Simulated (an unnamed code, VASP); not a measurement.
## Two plane-wave programs on MgSi6C6

```
Mg Si C
1.0
     5.05616    0.00000    0.00000
    -1.57560    4.80440    0.00000
     0.00000    0.00000    7.69687
Mg Si C
1 6 6
Direct
  0.33330 0.33330 0.75000
  0.65723 0.08201 0.55334
  0.65723 0.08201 0.94666
  0.34277 0.91799 0.44666
  0.91799 0.34277 0.05334
  0.73302 0.94690 0.75000
  0.26698 0.05310 0.25000
  0.34277 0.91799 0.05334
  0.91799 0.34277 0.44666
  0.08201 0.65723 0.94666
  0.08201 0.65723 0.55334
  0.94690 0.73302 0.75000
  0.05310 0.26698 0.25000
```

Alike in both runs: task single point; functional PBE; k mesh 4 × 4 × 2; occupations gaussian, width 0.1 eV; no spin polarisation.

|  | VASP | unnamed code |
| --- | --- | --- |
| version | VASP 6.6.1 | unnamed code |
| potentials or method | VASP PAW PBE potentials, release 64 (Mg, Si, C) | scalar-relativistic, plane waves, PAW |
| plane-wave cutoff (eV) | 520 | 420 |
| valence electrons in the cell | 50 | 58 |

```csv
,VASP,unnamed code,unnamed code less VASP
gap on the k mesh at the Fermi level (eV),none,none,-
rms of the force components (eV/Å),6.724,6.756,+0.0321
```

Atom by atom the forces differ by 0.036 eV/Å (rms over components). A gap of «none» marks a metal or a gap that the smearing closes. The functional is the same, so the differences come from potentials, cutoffs and numerics. VASP's potentials hold 50 valence electrons a cell and the unnamed code's 58, so a difference there can come from the potentials and not from the codes.

The k mesh is coarse, so the values compare programs but aren't converged.

Cost of the runs:

- unnamed code: 10 s of wall time on 1 thread of an Arm Neoverse V2, started by `dft run input.yaml --threads 1 --pin off --max-ram 2560MiB --backend cpu --events-out ev --progress --plain --runs-dir out`.

Each run was timed once on a host shared with other jobs, which can slow it. A run may also have computed things that aren't shown. The unnamed code was a development build.
